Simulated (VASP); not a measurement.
Here is a VASP 6.6.1 calculation.

Contents of INCAR:

```
SYSTEM = N
  PREC = Accurate
  ENCUT = 520
  EDIFF = 1E-6
  ISMEAR = 0
  SIGMA = 0.15
  LREAL = .False.
  LASPH = .True.
  NELM = 60
  ALGO = Normal
  ISIF = 2
  LWAVE = .False.
  LCHARG = .True.
  GGA = CA
  LELF = .True.
  LVHAR = .True.
  NBANDS = 12
```

File KPOINTS:

```
regular mesh
0
Gamma
  15 15 8
  0 0 0
```

Contents of POSCAR:

```
N
1.0
    3.6290016496      0.0000000000      0.0000000000
   -1.8145008248      3.1428076190      0.0000000000
    0.0000000000      0.0000000000      6.1256000000
N
2
Direct
    0.3333333333      0.6666666667      0.2500000000
    0.6666666667      0.3333333333      0.7500000000
```

Potentials or basis: VASP PAW LDA potentials, release 64 (N).

The run is started by

```console
$ cat potpaw_LDA.64/N/POTCAR > POTCAR
$ mpirun -np 1 vasp_std > vasp.out
```

Task: Predict the band gap on the k mesh.

Result: Zero (bands 5 and 6 overlap by 0.73 eV).

Task: Estimate the pressure.

Result: -7.7 GPa.

Stress tensor (GPa, compression positive):
```
-8.03  0.00  0.00
 0.00 -8.03  0.00
 0.00  0.00 -7.07
```

Caveat: the cell differs from its parent crystal (strain +0.000 along x and y, +0.040 along z); the cell stands under tension; the nearest neighbours stand farther apart than a usual bond.

Cost: the LDA single point behind this (2 atoms in its input) took 38 s of wall time on one MPI rank of Intel Xeon Platinum 8488C (Sapphire Rapids). The host was shared with other jobs, which can slow a run.
